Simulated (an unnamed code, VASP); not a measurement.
**One calculation of YHg, two programs**

File INCAR:

```
SYSTEM = YHg
PREC     = Accurate       ! precision mode
ENCUT    = 520            ! plane-wave cutoff, eV
EDIFF    = 1E-7           ! SCF threshold, eV
ISMEAR   = 0              ! smearing method
SIGMA    = 0.15           ! smearing width, eV
LREAL    = .False.        ! projectors in reciprocal space
LASPH    = .True.         ! aspherical terms in the spheres
NELM     = 80             ! most SCF steps
ALGO     = Fast           ! electronic algorithm
ISIF     = 2              ! what is computed and relaxed
LWAVE    = .False.        ! write WAVECAR
LCHARG   = .True.         ! write CHGCAR
GGA      = CA             ! functional
LELF     = .True.         ! ELF
LVHAR    = .True.       
NBANDS   = 18             ! bands
```

File KPOINTS:

```
Automatic mesh
0
Gamma
  14 14 14
  0 0 0
```

File POSCAR:

```
YHg
1.0
    3.6820000000      0.0000000000      0.0000000000
    0.0000000000      3.6820000000      0.0000000000
    0.0000000000      0.0000000000      3.6820000000
Y Hg
1 1
Direct
    0.5000000000      0.5000000000      0.5135795763
    0.0000000000      0.0000000000      0.0000000000
```

Input for the unnamed code:

```yaml
crystal:
  lattice:
    - [3.682, 0.0, 0.0]
    - [0.0, 3.682, 0.0]
    - [0.0, 0.0, 3.682]
  atoms:
    - { symbol: "Y", position: [0.5, 0.5, 0.5135795763] }
    - { symbol: Hg, position: [0.0, 0.0, 0.0] }
basis:
  ecutwfc: 420
kpoints:
  mp_grid: { grid: [14, 14, 14] }
hamiltonian:
  xc: lda
scf:
  occupations: { method: gaussian, width: 0.15 }
output:
  forces: true
  stress: true
  eigenvalues: true
```

Change from the starting cell: all Y atoms moved +0.050 Å, as atom 1 along Cartesian [0 0 1].

Alike in both runs: task single point; functional LDA; k mesh 14 × 14 × 14; occupations gaussian, width 0.15 eV; no spin polarisation.

|  | VASP | unnamed code |
| --- | --- | --- |
| version | VASP 6.6.1 | unnamed code |
| potentials or method | VASP PAW LDA potentials, release 64 (Y_sv, Hg) | scalar-relativistic, plane waves, PAW |
| plane-wave cutoff (eV) | 520 | 420 |
| valence electrons in the cell | 23 | 31 |

|  | VASP | unnamed code | unnamed code less VASP |
| --- | --- | --- | --- |
| gap on the k mesh at the Fermi level (eV) | none | none | - |
| pressure (GPa) | -3.2 | -3.4 | -0.21 |
| rms of the force components (eV/Å) | 0.056 | 0.054 | -0.0018 |

LDA's correlation is that of Perdew and Zunger in VASP and of Perdew and Wang (1992) in the unnamed code. Atom by atom the forces differ by 0.002 eV/Å (rms over components). A gap of «none» marks a metal or a gap that the smearing closes. VASP's potentials hold 23 valence electrons a cell and the unnamed code's 31, so a difference there can come from the potentials and not from the codes.

Spin-orbit coupling is off throughout.

Run times:

|  | unnamed code | VASP |
| --- | --- | --- |
| wall time | 7.3 s | not given |
| run on | 1 thread | 1 core |
| processor | not recorded | Intel Xeon 6975P-C (Granite Rapids) |
| launch command | `dft run input.yaml --threads 1 --pin off --max-ram 1228MiB --backend cpu --events-out ev --progress --plain --runs-dir out` | `mpirun -np 1 vasp_std > vasp.out` |

Each time is that of a single run on a shared host, so it is rough. A time includes anything else that the run computed. The unnamed code was a development build. These times show the scale of the cost.
